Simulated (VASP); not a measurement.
A run of VASP 6.6.1:

File INCAR:

```
SYSTEM = Ba2H3I
  PREC = Accurate
  ENCUT = 520
  EDIFF = 1E-6
  ISMEAR = 0
  SIGMA = 0.01
  LREAL = .FALSE.
  LASPH = .TRUE.
  NELM = 60
  ALGO = Normal
  ISIF = 2
  LWAVE = .FALSE.
  LCHARG = .TRUE.
  GGA = CA
  LELF = .TRUE.
  LVHAR = .TRUE.
  NBANDS = 24
```

File KPOINTS:

```
regular mesh
0
G
  5 5 3
  0 0 0
```

Contents of POSCAR:

```
Ba2H3I
1.0
    4.2672311395      0.0000002715      0.0000000000
   -2.1336158049      3.6955304348      0.0000000000
    0.0000000000      0.0000000000      7.4854834905
Ba H I
2 3 1
Direct
    0.6666666667      0.3333333333      0.6872134587
    0.3333333333      0.6666666667      0.3127865413
    0.6666666667      0.3333333333      0.3466728307
    0.3333333333      0.6666666667      0.6533271693
    0.0000000000      0.0000000000      0.5000000000
    0.0000000000      0.0000000000      0.0000000000
```

Potentials or basis: VASP PAW LDA potentials, release 64 (Ba_sv, H, I).

Command:

```console
$ cat potpaw_LDA.64/Ba_sv/POTCAR potpaw_LDA.64/H/POTCAR potpaw_LDA.64/I/POTCAR > POTCAR
$ mpirun -np 1 vasp_std > vasp.out
```

Hardware: 1 thread of Intel Xeon 8481C (shared host).

Question: Estimate the wall time of this run.

Answer: Run time: 29 s on 1 thread of Intel Xeon 8481C, on a shared host, peak memory 0.21 GiB. Counts: scf iterations 14, k points 12.
